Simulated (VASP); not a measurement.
Set up this calculation in VASP 6.6.1, as the native input.

```
Task                   : single point
Functional             : r2SCAN
Potentials or basis    : VASP PAW PBE potentials, release 64 (Hf_pv)
Cutoff                 : 550 eV
k mesh                 : 18 × 18 × 18
Occupations            : gaussian, width 0.1 eV
Spin                   : no spin polarisation
Dipole correction      : no
Further INCAR settings : ALGO = Normal; EDIFF = 1e-06; NBANDS = 11
```

Crystal: Hf.

```
CELL_PARAMETERS angstrom
-1.64696 1.64696 1.64696
1.64696 -1.64696 1.64696
1.64696 1.64696 -1.64696
ATOMIC_POSITIONS crystal
Hf 0.00000 0.00000 0.00000
```

This isn't the form of Hf at room conditions, which is hcp.

One way to write it, as run:

POSCAR

```
Hf
1.0
   -1.6469647361      1.6469647361      1.6469647361
    1.6469647361     -1.6469647361      1.6469647361
    1.6469647361      1.6469647361     -1.6469647361
Hf
1
Direct
    0.0000000000      0.0000000000      0.0000000000
```

INCAR.step1

```
PREC = Accurate
ENCUT = 550
ISMEAR = 0
SIGMA = 0.1
LREAL = F
LASPH = T
NELM = 120
NBANDS = 11
GGA = PE
ALGO = Normal
EDIFF = 1E-5
LWAVE = T
LCHARG = F
GGA_COMPAT = F
```

INCAR.step2

```
PREC = Accurate
ENCUT = 550
EDIFF = 1E-6
ISMEAR = 0
SIGMA = 0.1
LREAL = F
LASPH = T
NELM = 120
ALGO = Normal
ISIF = 2
LWAVE = F
LCHARG = T
METAGGA = R2SCAN
LMIXTAU = T
LELF = T
LVHAR = T
NBANDS = 11
ISTART = 1
GGA_COMPAT = F
```

KPOINTS

```
Automatic mesh
0
Gamma
  18 18 18
```

Potentials or basis: VASP PAW PBE potentials, release 64 (Hf_pv).

Run with:

```console
$ cat potpaw_PBE.64/Hf_pv/POTCAR > POTCAR
$ cp INCAR.step1 INCAR
$ mpirun -np 1 vasp_std > vasp.out
$ cp INCAR.step2 INCAR
$ mpirun -np 1 vasp_std > vasp.out
```

It gave:

* Pressure: 29.9 GPa
* Band gap on the k mesh: zero (bands 5 and 6 overlap by 2.83 eV)

Caveat: the cell stands under pressure; the PAW data sets were made with another functional, which shifts forces and pressure a little; spin-orbit coupling is left out, which moves the levels of the heavy elements.

Wall time 100 s on 1 thread of Intel Xeon 8481C, on a shared host, peak memory 0.18 GiB.
